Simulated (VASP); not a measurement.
Write the native input for VASP 6.6.1 that does the following.

| Property | Result |
| --- | --- |
| Task | single point |
| Functional | PBE |
| Potentials or basis | VASP PAW PBE potentials, release 64 (C, N, H) |
| Cutoff | 520 eV |
| k mesh | 1 × 1 × 1 |
| Occupations | gaussian, width 0.005 eV |
| Spin | no spin polarisation |
| Dipole correction | no |
| Further INCAR settings | ALGO = Normal; EDIFF = 1e-06; NBANDS = 26; ISYM = 0; NELMDL = -8 |

The structure of C5NH5 lies in POSCAR:

```
H5C5N
1.0
   15.7854104124      0.0000000000      0.0000000000
    0.0000000000     15.2243299818      0.0000000000
    0.0000000000      0.0000000000     15.0000000000
C N H
5 1 5
Direct
    0.4711990319      0.5725986886      0.5012783504
    0.4150853288      0.5029528338      0.4887444996
    0.4473951215      0.4175668815      0.4878548305
    0.5828102061      0.4660853718      0.5103961863
    0.5570038619      0.5538016711      0.5123719044
    0.5296943214      0.3983711587      0.4983998924
    0.4484926765      0.6402411458      0.5023773436
    0.3474285469      0.5143011119      0.4797923967
    0.4050658800      0.3615224139      0.4781671023
    0.6496412498      0.4491501276      0.5188802510
    0.6033206966      0.6059904171      0.5223988359
```

The input as run:

INCAR

```
  PREC = Accurate
  ENCUT = 520
  EDIFF = 1E-6
  ISMEAR = 0
  SIGMA = 0.005
  LREAL = F
  LASPH = T
  NELM = 120
  ALGO = Normal
  ISIF = 2
  LWAVE = F
  LCHARG = F
  GGA = PE
  NBANDS = 26
  ISYM = 0
  GGA_COMPAT = F
  NELMDL = -8
```

KPOINTS

```
regular mesh
0
Gamma
  1 1 1
```

Potentials or basis: VASP PAW PBE potentials, release 64 (C, N, H).

Run with:

```sh
$ cat potpaw_PBE.64/C/POTCAR potpaw_PBE.64/N/POTCAR potpaw_PBE.64/H/POTCAR > POTCAR
$ mpirun -np 1 vasp_gam > vasp.out
```

Results of the run:

- Largest force: 0.067 eV/Å
- Gap between the frontier levels: 4.03 eV

Run time: 13 min on 1 thread of Intel Xeon 8481C, with other jobs on the host, peak memory 2.5 GiB.
